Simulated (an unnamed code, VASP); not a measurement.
SnO in VASP and in the unnamed code

```
Sn O
1.0
     3.76576    0.00000    0.00000
     0.00000    3.76576    0.00000
     0.00000    0.00000    4.77260
Sn O
2 2
Direct
  0.00000 0.50000 0.24560
  0.50000 0.00000 0.75440
  0.00000 0.00000 0.00000
  0.50000 0.50000 0.00000
```

Alike in both runs: task single point; functional LDA; k mesh 10 × 10 × 8; occupations gaussian, width 0.15 eV; no spin polarisation.

```csv
,VASP,unnamed code
version,VASP 6.6.1,unnamed code
potentials or method,"VASP PAW LDA potentials, release 64 (Sn_d, O_h)","scalar-relativistic, plane waves, PAW"
plane-wave cutoff (eV),1340,520
valence electrons in the cell,40,40
```

|  | VASP | unnamed code | unnamed code less VASP |
| --- | --- | --- | --- |
| gap on the k mesh at the Fermi level (eV) | none | none | - |
| pressure (GPa) | -1.8 | -2.2 | -0.40 |
| traceless stress, the component that is largest in VASP (GPa) | -0.98 | -1.01 | -0.031 |
| rms of the force components (eV/Å) | 0.136 | 0.187 | +0.0510 |

The unnamed code warns that its potentials were made for another functional, while VASP's fit it. LDA's correlation is that of Perdew and Zunger in VASP and of Perdew and Wang (1992) in the unnamed code. Atom by atom the forces differ by 0.051 eV/Å (rms over components). A gap of «none» marks a metal or a gap that the smearing closes.

Time and hardware:

|  | VASP | unnamed code |
| --- | --- | --- |
| wall time | not given | 14 s |
| run on | 1 core | 1 thread |
| processor | Intel Xeon Platinum 8488C (Sapphire Rapids) | AMD EPYC 7R43 (Zen 3) |
| launch command | `mpirun -np 1 vasp_std > vasp.out` | `dft run input.yaml --threads 1 --pin off --max-ram 2048MiB --backend cpu --events-out ev --progress --plain --runs-dir out` |

Each run was timed once on a host shared with other jobs, which can slow it. A time includes anything else that the run computed. The unnamed code was a development build.
